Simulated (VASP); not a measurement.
# Al3GaN4 (P4/mmm) in VASP: relaxation of cell and atoms with PBE

Aim: the relaxation of cell and atoms of Al3GaN4 with PBE.

All numbers are computed with VASP 6.6.1; they aren't measurements. Logs are shortened: lines on timing, memory, paths and dates and some standing lists are left out, and cuts for length are marked.

### 1 The cell of the first run

It takes space group P4/mmm (No. 123, tetragonal). The conventional cell has a = 2.915 Å, b = 2.915 Å, c = 8.259 Å, α = 90.00°, β = 90.00°, γ = 90.00°. Al (site symmetry 4mm) has 6 N at 2.03 to 2.10 Å within 2.7 Å. Within 2.7 Å of Al (site symmetry 4/mmm) lie 6 N at 2.01 to 2.06 Å. Ga (site symmetry 4/mmm) has 6 N at 2.06 to 2.12 Å within 2.7 Å. Within 2.7 Å of N (site symmetry 4/mmm) lie 4 Ga at 2.06 Å and 2 Al at 2.10 Å. N (site symmetry 4mm) has 5 Al at 2.01 to 2.06 Å and 1 Ga at 2.12 Å within 2.7 Å. Within 2.7 Å of N (site symmetry 4/mmm) lie 6 Al at 2.03 to 2.06 Å.

### 2 Relaxation of cell and atoms, PBE

INCAR

```
ALGO = Normal
EDIFF = 1E-6
EDIFFG = -0.01
ENCUT = 600
GGA = PE
IBRION = 2
ISIF = 3
ISMEAR = 0
LASPH = True
LCHARG = False
LREAL = False
LWAVE = False
NELM = 60
NSW = 100
PREC = Accurate
SIGMA = 0.02
```

KPOINTS

```
k-points
0
Gamma
  10 10 4
```

POSCAR

```
Al3GaN4
1.0
    2.9146332994      0.0000000000      0.0000000000
    0.0000000000      2.9146332994      0.0000000000
    0.0000000000      0.0000000000      8.2588078317
Al Ga N
3 1 4
Direct
    0.0000000000      0.0000000000      0.2542240546
    0.5000000000      0.5000000000      0.5000000000
    0.0000000000      0.0000000000      0.7457759454
    0.5000000000      0.5000000000      0.0000000000
    0.0000000000      0.0000000000      0.0000000000
    0.5000000000      0.5000000000      0.2561575055
    0.0000000000      0.0000000000      0.5000000000
    0.5000000000      0.5000000000      0.7438424945
```

Potentials or basis: VASP PAW PBE potentials, release 64 (Al, Ga_d, N).

On the command line:

```
> cat potpaw_PBE.64/Al/POTCAR potpaw_PBE.64/Ga_d/POTCAR potpaw_PBE.64/N/POTCAR > POTCAR
> mpirun -np 1 vasp_std > vasp.out
```

OUTCAR:

```text
EDIFF = 1E-6
   EDIFFG = -0.01
   ENCUT = 600
   GGA = PE
   IBRION = 2
   ISIF = 3
   ISMEAR = 0
   LASPH = True
   LREAL = False
   NELM = 60
   NSW = 100
   PREC = Accurate

 ion  position               nearest neighbor table
   1  0.000  0.000  0.254-   7 2.03   6 2.06   6 2.06   6 2.06   6 2.06   5 2.10   2 2.89   2 2.89
                             2 2.89   2 2.89   4 2.94   4 2.94   4 2.94   4 2.94
   2  0.500  0.500  0.500-   6 2.01   8 2.01   7 2.06   7 2.06   7 2.06   7 2.06   3 2.89   3 2.89
                             1 2.89   3 2.89   1 2.89   1 2.89   3 2.89   1 2.89
   3  0.000  0.000  0.746-   7 2.03   8 2.06   8 2.06   8 2.06   8 2.06   5 2.10   2 2.89   2 2.89
                             2 2.89   2 2.89   4 2.94   4 2.94   4 2.94   4 2.94
   4  0.500  0.500  0.000-   5 2.06   5 2.06   5 2.06   5 2.06   8 2.12   6 2.12   3 2.94   3 2.94
                             1 2.94   3 2.94   1 2.94   1 2.94   3 2.94   1 2.94
   5  0.000  0.000  0.000-   4 2.06   4 2.06   4 2.06   4 2.06   1 2.10   3 2.10
   6  0.500  0.500  0.256-   2 2.01   1 2.06   1 2.06   1 2.06   1 2.06   4 2.12
   7  0.000  0.000  0.500-   1 2.03   3 2.03   2 2.06   2 2.06   2 2.06   2 2.06
   8  0.500  0.500  0.744-   2 2.01   3 2.06   3 2.06   3 2.06   3 2.06   4 2.12

  LATTYP: Found a simple tetragonal cell.
 ALAT       =     2.9146332994
 C/A-ratio  =     2.8335666903

  Lattice vectors:

 A1 = (   2.9146332994,   0.0000000000,   0.0000000000)
 A2 = (   0.0000000000,   2.9146332994,   0.0000000000)
 A3 = (   0.0000000000,   0.0000000000,   8.2588078317)

Analysis of symmetry for initial positions (statically):
=====================================================================
 Subroutine PRICEL returns:
 Original cell was already a primitive cell.

 Routine SETGRP: Setting up the symmetry group for a
 simple tetragonal supercell.

 Subroutine GETGRP returns: Found 16 space group operations
 (whereof 16 operations were pure point group operations)
 out of a pool of 16 trial point group operations.

The static configuration has the point symmetry D_4h.

Analysis of symmetry for dynamics (positions and initial velocities):
=====================================================================
 Subroutine PRICEL returns:
 Original cell was already a primitive cell.

 Routine SETGRP: Setting up the symmetry group for a
 simple tetragonal supercell.

 Subroutine GETGRP returns: Found 16 space group operations
 (whereof 16 operations were pure point group operations)
 out of a pool of 16 trial point group operations.

The dynamic configuration has the point symmetry D_4h.

 Subroutine INISYM returns: Found 16 space group operations
 (whereof 16 operations are pure point group operations),
 and found     1 'primitive' translations

----------------------------------------------------------------------------------------

                                     Primitive cell

  volume of cell :      70.1593

  direct lattice vectors                    reciprocal lattice vectors
     2.914633299  0.000000000  0.000000000     0.343096334  0.000000000  0.000000000
     0.000000000  2.914633299  0.000000000     0.000000000  0.343096334  0.000000000
     0.000000000  0.000000000  8.258807832     0.000000000  0.000000000  0.121082851

  length of vectors
     2.914633299  2.914633299  8.258807832     0.343096334  0.343096334  0.121082851

  position of ions in fractional coordinates (direct lattice)
     0.000000000  0.000000000  0.254224055
     0.500000000  0.500000000  0.500000000
     0.000000000  0.000000000  0.745775945
     0.500000000  0.500000000  0.000000000
     0.000000000  0.000000000  0.000000000
     0.500000000  0.500000000  0.256157505
     0.000000000  0.000000000  0.500000000
     0.500000000  0.500000000  0.743842495

  ion indices of the primitive-cell ions
   primitive index   ion index
                 1           1
                 2           2
                 3           3
                 4           4
                 5           5
                 6           6
                 7           7
                 8           8

----------------------------------------------------------------------------------------

 KPOINTS: k-points

Automatic generation of k-mesh.
 Grid dimensions read from file:
 generate k-points for:   10   10    4

 Generating k-lattice:

  Cartesian coordinates                     Fractional coordinates (reciprocal lattice)
     0.034309633  0.000000000  0.000000000     0.100000000  0.000000000  0.000000000
     0.000000000  0.034309633  0.000000000     0.000000000  0.100000000  0.000000000
     0.000000000  0.000000000  0.030270713     0.000000000  0.000000000  0.250000000

  Length of vectors
     0.034309633  0.034309633  0.030270713

  Shift w.r.t. Gamma in fractional coordinates (k-lattice)
     0.000000000  0.000000000  0.000000000

 Subroutine IBZKPT returns following result:
 ===========================================

 Found     63 irreducible k-points:

 Following reciprocal coordinates:
            Coordinates               Weight
  0.000000  0.000000  0.000000      1.000000
  0.100000  0.000000  0.000000      4.000000
  0.200000  0.000000  0.000000      4.000000
  0.300000  0.000000  0.000000      4.000000
  0.400000  0.000000  0.000000      4.000000
  0.500000  0.000000  0.000000      2.000000
[... 16 lines left out ...]
  0.100000  0.000000  0.250000      8.000000
  0.200000  0.000000  0.250000      8.000000
 [... further k-points ...]
   k-points           NKPTS =     63   k-points in BZ     NKDIM =     63   number of bands    NBANDS=     26
   number of dos      NEDOS =    301   number of ions     NIONS =      8
   total plane-waves  NPLWV =  40320
   dimension x,y,z NGX =    24 NGY =   24 NGZ =   70
   dimension x,y,z NGXF=    48 NGYF=   48 NGZF=  140
   ions per type =               3   1   4
   NGX,Y,Z   is equivalent  to a cutoff of  13.69, 13.69, 14.09 a.u.
   NGXF,Y,Z  is equivalent  to a cutoff of  27.38, 27.38, 28.18 a.u.
 SYSTEM =  unknown system
   PREC   = accura    normal or accurate (medium, high low for compatibility)
   ISTART =      0    job   : 0-new  1-cont  2-samecut
   ICHARG =      2    charge: 1-file 2-atom 10-const
   ISPIN  =      1    spin polarized calculation?
   LNONCOLLINEAR =      F non collinear calculations
   LSORBIT =      F    spin-orbit coupling
   LASPH  =      T    aspherical Exc in radial PAW
   ENCUT  =  600.0 eV  44.10 Ry    6.64 a.u.   5.82  5.82 16.49*2*pi/ulx,y,z
   NELM   =     60;   NELMIN=  2; NELMDL= -5     # of ELM steps
   EDIFF  = 0.1E-05   stopping-criterion for ELM
   LREAL  =      F    real-space projection
   EDIFFG = -.1E-01   stopping-criterion for IOM
   NSW    =    100    number of steps for IOM
   IBRION =      2    ionic relax: 0-MD 1-quasi-New 2-CG
   NFREE  =      1    steps in history (QN), initial steepest desc. (CG)
   ISIF   =      3    stress and relaxation
   ISYM   =      2    0-nonsym 1-usesym 2-fastsym
   POTIM  = 0.5000    time-step for ionic-motion
   TEBEG  =    0.0;   TEEND  =   0.0 temperature during run
   PSTRESS=    0.0 pullay stress
   NELECT =      42.0000    total number of electrons
   NUPDOWN=      -1.0000    fix difference up-down
   EMIN   =  10.00;   EMAX   =-10.00  energy-range for DOS
   EFERMI =   0.00;   METHOD = LEGACY
   ISMEAR =     0;   SIGMA  =   0.02  broadening in eV -4-tet -1-fermi 0-gaus
   EFERMI_NEDOS =   21; number of points for ismear=-14 and -15
   IALGO  =     38    algorithm
   IMIX   =      4    mixing-type and parameters
     AMIX     =   0.40;   BMIX     =  1.00
     AMIX_MAG =   1.60;   BMIX_MAG =  1.00
  volume/ion in A,a.u.               =       8.77        59.18
  Fermi-wavevector in a.u.,A,eV,Ry     =   1.379737  2.607324 25.901046  1.903673
  Thomas-Fermi vector in A             =   2.504679
   LORBIT       =      0    0 simple, 1 ext, 2 COOP (PROOUT), +10 PAW based schemes
   GGA     = PE    functional components
   LHFCALC =     F    Hartree Fock is set to
   AEXX    =    0.0000 exact exchange contribution
   IVDW    =     0    specifies the selected vdW correction
   LEPSILON=     F    determine dielectric tensor
   LRPA    =     F    only Hartree local field effects (RPA)
 conjugate gradient relaxation of ions
 non-spin polarized calculation
 Gauss-broadening in eV      SIGMA  =   0.02
  energy-cutoff  :      600.00
  volume of cell :       70.16
 maximum number of plane-waves:      2384
 NGX is ok and might be reduce to    24
   NGX = 11   NGY = 11   NGZ = 33

--------------------------------------- Ionic step        1  -------------------------------------------

 number of electron      41.9999994 magnetization

 Free energy of the ion-electron system (eV)
  ---------------------------------------------------
  ext. energy  EPLUGINS =         0.00000000
  ---------------------------------------------------
  free energy    TOTEN  =       -54.64424864 eV

  energy without entropy =      -54.64424864  energy(sigma->0) =      -54.64424864

------------------------ aborting loop because EDIFF is reached ----------------------------------------

  FORCE on cell =-STRESS in cart. coord.  units (eV):
  Direction    XX          YY          ZZ          XY          YZ          ZX
  --------------------------------------------------------------------------------------
  -------------------------------------------------------------------------------------
  Total       -0.0558263     -0.0558263     -0.0195500      0.0000000      0.0000000      0.0000000
  in kB       -1.2748643     -1.2748643     -0.4464503      0.0000000      0.0000000      0.0000000
  external PRESSURE =      -0.9987263 kB  Pullay stress =       0.0000000 kB
[... 69 lines left out ...]
  energy  without entropy=      -54.6442759699  energy(sigma->0) =      -54.64427597

--------------------------------------- Ionic step        3  -------------------------------------------

 number of electron      41.9999994 magnetization

 Free energy of the ion-electron system (eV)
  ---------------------------------------------------
  ext. energy  EPLUGINS =         0.00000000
  ---------------------------------------------------
  free energy    TOTEN  =       -54.64428201 eV

  energy without entropy =      -54.64428201  energy(sigma->0) =      -54.64428201

 E-fermi :   9.1336     XC(G=0): -12.3855

 val. band max:        9.0290231472   @ k =   0.5000   0.0000   0.0000
 cond. band min:      11.3515347200   @ k =   0.5000   0.5000   0.0000
 fundamental gap:      2.3225115729
 Fermi energy:         9.1335568320

 k-point     1 :       0.0000    0.0000    0.0000
  band No.  band energies     occupation
      1      -8.1892      2.00000
      2      -6.9749      2.00000
      3      -6.5069      2.00000
      4      -5.3542      2.00000
      5      -4.8416      2.00000
      6      -4.5734      2.00000
[... 685 lines left out ...]
     25      15.9078      0.00000
     26      17.2785      0.00000

 [... further k-points ...]
[... 5 lines left out ...]
  --------------------------------------------------------------------------------------
  -------------------------------------------------------------------------------------
  Total       -0.0110242     -0.0110242      0.0054511      0.0000000      0.0000000      0.0000000
  in kB       -0.2518920     -0.2518920      0.1245523      0.0000000      0.0000000      0.0000000
  external PRESSURE =      -0.1264106 kB  Pullay stress =       0.0000000 kB
[... 23 lines left out ...]
  FREE ENERGIE OF THE ION-ELECTRON SYSTEM (eV)
  ---------------------------------------------------
  free  energy   TOTEN  =       -54.6442820101 eV

  energy  without entropy=      -54.6442820101  energy(sigma->0) =      -54.64428201

 reached required accuracy - stopping structural energy minimisation
```

Wall time 2.4 min (1 thread of Intel Xeon Platinum 8488C (Sapphire Rapids), shared host); peak memory 0.28 GiB.

Results:

```
Free energy                           : -54.6443 eV
Relaxed volume                        : 8.77 Å³/atom
Relaxed cell                          : a = 2.914 Å, b = 2.914 Å, c = 8.258 Å, α = 90.00°, β = 90.00°, γ = 90.00°
Space group after relaxing (to 0.1 Å) : P4/mmm (No. 123)
Energy gained by relaxing             : 0.0 meV/atom
Ionic steps                           : 3
Pressure after relaxing               : 0.0 GPa
Largest force after relaxing          : 0.009 eV/Å
Band gap on the k mesh                : 2.32 eV (least direct gap 2.88 eV)
```

Forces in eV/Å, atoms in the order of the input:
```
Al   0.000  0.000  0.009
Al   0.000  0.000  0.000
Al   0.000  0.000 -0.009
Ga   0.000  0.000  0.000
N    0.000  0.000  0.000
N    0.000  0.000  0.002
N    0.000  0.000  0.000
N    0.000  0.000 -0.002
```

Final structure:
```
CELL_PARAMETERS angstrom
2.91394 0.00000 0.00000
0.00000 2.91394 0.00000
0.00000 0.00000 8.25812
ATOMIC_POSITIONS crystal
Al 0.00000 0.00000 0.25422
Al 0.50000 0.50000 0.50000
Al 0.00000 0.00000 0.74578
Ga 0.50000 0.50000 0.00000
N 0.00000 0.00000 0.00000
N 0.50000 0.50000 0.25625
N 0.00000 0.00000 0.50000
N 0.50000 0.50000 0.74375
```

Levels at points of the mesh, in eV from the valence-band top:
| k point | band 18 | band 19 | band 20 | band 21 | band 22 | band 23 | band 24 | band 25 |
| --- | --- | --- | --- | --- | --- | --- | --- | --- |
| (0.00, 0.00, 0.00) | -1.46 | -0.05 | -0.03 | -0.03 | 2.85 | 4.66 | 5.76 | 6.78 |
| (0.50, 0.00, 0.00) | -0.95 | -0.91 | -0.46 | 0.00 | 5.60 | 5.68 | 7.73 | 7.78 |
| (0.50, 0.50, 0.00) | -2.75 | -2.71 | -2.71 | -2.66 | 2.32 | 4.05 | 6.02 | 6.02 |
| (0.00, 0.00, 0.50) | -0.74 | -0.74 | -0.35 | -0.35 | 3.32 | 5.08 | 5.87 | 5.90 |
| (0.50, 0.00, 0.50) | -1.01 | -0.95 | -0.95 | 0.00 | 6.44 | 6.74 | 6.98 | 7.10 |
| (0.50, 0.50, 0.50) | -3.44 | -3.37 | -3.29 | -3.23 | 3.18 | 5.42 | 5.57 | 5.81 |

A k mesh can miss the band edges.
